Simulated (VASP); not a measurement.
**MgW: single point with PBE**

MgW:

```
W Mg
1.0
     4.46967    0.00690    0.04136
     0.00835    5.51903    0.10380
     0.07055    0.09027    4.79298
W Mg
2 2
Cartesian
  0.2958 1.3017 1.4405
  0.2751 4.6723 4.1515
  2.4208 3.5988 1.4453
  2.5492 1.7332 3.7769
```

| Quantity | Value |
| --- | --- |
| Program | VASP 6.6.1 |
| Task | single point |
| Functional | PBE |
| Potentials or basis | VASP PAW PBE potentials, release 64 (W_sv, Mg) |
| Cutoff | 520 eV |
| k mesh | 4 × 3 × 4 |
| Occupations | fermi-dirac, width 0.1 eV |
| Spin | no spin polarisation |
| Dipole correction | no |
| Further INCAR settings | ALGO = Normal; EDIFF = 1e-06; NBANDS = 24 |

The pressure is -20.5 GPa, the largest force is 2.407 eV/Å and the band gap on the k mesh is zero (bands 16 and 17 overlap by 0.59 eV).

Forces on the atoms (eV/Å):
```
W   -0.238 -2.306 -0.645
W    0.208  2.259  0.491
Mg   0.035  0.753 -0.192
Mg  -0.006 -0.705  0.347
```

Stress tensor (GPa, compression positive):
```
-15.91   0.03  -0.53
  0.03 -23.73  -1.32
 -0.53  -1.32 -21.76
```

Levels at points of the mesh, in eV from the Fermi level:
```csv
k point,band 13,band 14,band 15,band 16,band 17,band 18,band 19,band 20
"(0.00, 0.00, 0.00)",-1.04,-0.46,-0.32,-0.30,0.62,0.75,1.01,1.61
"(0.50, 0.00, 0.00)",-1.14,-1.02,0.00,0.30,0.38,0.74,0.80,1.72
"(0.00, 0.00, 0.50)",-0.78,-0.61,-0.52,-0.31,0.11,0.37,0.46,0.79
"(0.50, 0.00, 0.50)",-1.04,-0.75,-0.65,-0.58,0.38,0.53,0.76,0.97
```

Run time: 29 s on 1 thread of Intel(R) Xeon(R) 6975P-C (Granite Rapids), on a shared host, peak memory 0.25 GiB.

Caveat: the k points lie up to 0.38 Å⁻¹ apart, too coarse for converged energies and pressures of a metal; spin-orbit coupling is left out, which moves the levels of the heavy elements; forces of over 1 eV/Å act on the atoms, so gaps and moduli don't describe the material at rest.
